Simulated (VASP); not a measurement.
Wanted: the native input for a VASP 6.6.1 run.

```
Task                   : single point
Functional             : LDA
Potentials or basis    : VASP PAW LDA potentials, release 64 (Si)
Cutoff                 : 520 eV
k mesh                 : 15 × 15 × 1
Occupations            : gaussian, width 0.1 eV
Spin                   : no spin polarisation
Dipole correction      : yes
Further INCAR settings : ALGO = Normal; EDIFF = 1e-07; NBANDS = 11
```

The structure of Si lies in POSCAR:

```
Si
1.0
    3.9540000000      0.0000000000      0.0000000000
   -1.9770000000      3.4242644466      0.0000000000
    0.0000000000      0.0000000000     28.0000000000
Si
2
Direct
    0.3333333333      0.6666666667      0.5076607143
    0.6666666667      0.3333333333      0.4923392857
```

The input as run:

INCAR

```
PREC = Accurate ; ENCUT = 520
EDIFF = 1E-7 ; ISMEAR = 0
SIGMA = 0.1 ; LREAL = F
LASPH = T ; NELM = 100
ALGO = Normal ; ISIF = 2
LWAVE = F ; LCHARG = F
LDIPOL = T ; IDIPOL = 3
DIPOL = 0.5 0.5 0.500 ; NBANDS = 11
```

KPOINTS

```
regular mesh
0
Gamma
  15 15 1
```

Potentials or basis: VASP PAW LDA potentials, release 64 (Si).

Command:

```sh
$ cat potpaw_LDA.64/Si/POTCAR > POTCAR
$ mpirun -np 1 vasp_std > vasp.out
```

It gave:

```yaml
Largest_force: 0.163 eV/Å
Band_gap_on_the_k_mesh: zero (filled and empty bands touch)
```

It took 3.4 min on 1 thread of Intel Xeon 6975P-C (shared host), peak memory 0.37 GiB.
